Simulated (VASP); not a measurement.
Wanted: the native input for a VASP 6.6.1 run.

- Task: single point
- Functional: PBE
- Potentials or basis: VASP PAW PBE potentials, release 64 (Y_sv, Cr_pv, C, N)
- Cutoff: 520 eV
- k mesh: 4 × 4 × 4
- Occupations: gaussian, width 0.02 eV
- Spin: collinear spin, ferromagnetic start
- Starting moments: [0.0, 2.33, 0.0, 0.0, 0.0, 0.0, 0.0, 0.0, 0.0, 0.0, 0.0, 0.0, 0.0, 0.0] μB
- Dipole correction: no
- Further INCAR settings: ALGO = Normal; EDIFF = 1e-07; NBANDS = 56

The structure of YCrC6N6 lies in POSCAR:

```
YCrC6N6
1.0
    0.0000000000      5.5738699635      5.5738699635
    5.5738699635      0.0000000000      5.5738699635
    5.5738699635      5.5738699635      0.0000000000
Y Cr C N
1 1 6 6
Direct
    0.5000000000      0.5000000000      0.5000000000
    0.0000000000      0.0000000000      0.0000000000
    0.8171605665      0.1828394335      0.1828394335
    0.1828394335      0.8171605665      0.1828394335
    0.1828394335      0.1828394335      0.8171605665
    0.1828394335      0.8171605665      0.8171605665
    0.8171605665      0.1828394335      0.8171605665
    0.8171605665      0.8171605665      0.1828394335
    0.7123287754      0.2876712246      0.2876712246
    0.2876712246      0.7123287754      0.2876712246
    0.2876712246      0.2876712246      0.7123287754
    0.2876712246      0.7123287754      0.7123287754
    0.7123287754      0.2876712246      0.7123287754
    0.7123287754      0.7123287754      0.2876712246
```

One way to write it, as run:

INCAR

```
PREC = Accurate
ENCUT = 520
EDIFF = 1E-7
ISMEAR = 0
SIGMA = 0.02
LREAL = F
LASPH = T
NELM = 150
ALGO = Normal
ISIF = 2
LWAVE = F
LCHARG = F
ISPIN = 2
MAGMOM = 0 2.33 0 0 0 0 0 0 0 0 0 0 0 0
LORBIT = 11
LMAXMIX = 4
GGA = PE
NBANDS = 56
```

KPOINTS

```
Automatic mesh
0
Gamma
  4 4 4
```

Potentials or basis: VASP PAW PBE potentials, release 64 (Y_sv, Cr_pv, C, N).

Command:

```bash
$ cat potpaw_PBE.64/Y_sv/POTCAR potpaw_PBE.64/Cr_pv/POTCAR potpaw_PBE.64/C/POTCAR potpaw_PBE.64/N/POTCAR > POTCAR
$ mpirun -np 1 vasp_std > vasp.out
```

It gave:

| Quantity | Value |
| --- | --- |
| Pressure | 0.3 GPa |
| Largest force | 0.397 eV/Å |
| Band gap on the k mesh | 1.72 eV (least direct gap 1.73 eV) |
| Net moment | 3.00 μB per cell |
| Site moments | Y +0.01; Cr +2.54; C -0.04; N +0.06 μB |
| Valence electrons inside the program's atomic spheres | Y 9.46; Cr 10.90; C 2.58; N 3.90 |

Caveat: a cell with one magnetic atom can't hold antiferromagnetic order, which such compounds often take.

Wall time 10 min on 1 thread of Intel(R) Xeon(R) Processor (Emerald Rapids), on a shared host, peak memory 0.79 GiB.
